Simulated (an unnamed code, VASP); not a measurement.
# Two plane-wave programs on Co

```
CELL_PARAMETERS angstrom
2.39957 0.00000 0.00000
-1.19978 2.07809 0.00000
0.00000 0.00000 3.86569
ATOMIC_POSITIONS crystal
Co 0.33333 0.66667 0.25000
Co 0.66667 0.33333 0.75000
```

Alike in both runs: functional LDA; k mesh 14 × 14 × 8; occupations fermi-dirac, width 0.1 eV; no spin polarisation.

The unnamed code relaxed the structure, and its values are those at the end. VASP's run is a single point on that final structure, the one shown.

```csv
,VASP,unnamed code
version,VASP 6.6.1,unnamed code
potentials or method,"VASP PAW LDA potentials, release 64 (Co), cutoff 520 eV","plane waves (420 eV) with PAW, scalar-relativistic"
valence electrons in the cell,18,34
```

The unnamed code gave:

```
pressure (GPa) : 0.0
```

Which values does VASP return?

Pressure (GPa): -0.9.

LDA's correlation is that of Perdew and Zunger in VASP and of Perdew and Wang (1992) in the unnamed code. VASP's potentials hold 18 valence electrons a cell and the unnamed code's 34, so a difference there can come from the potentials and not from the codes.
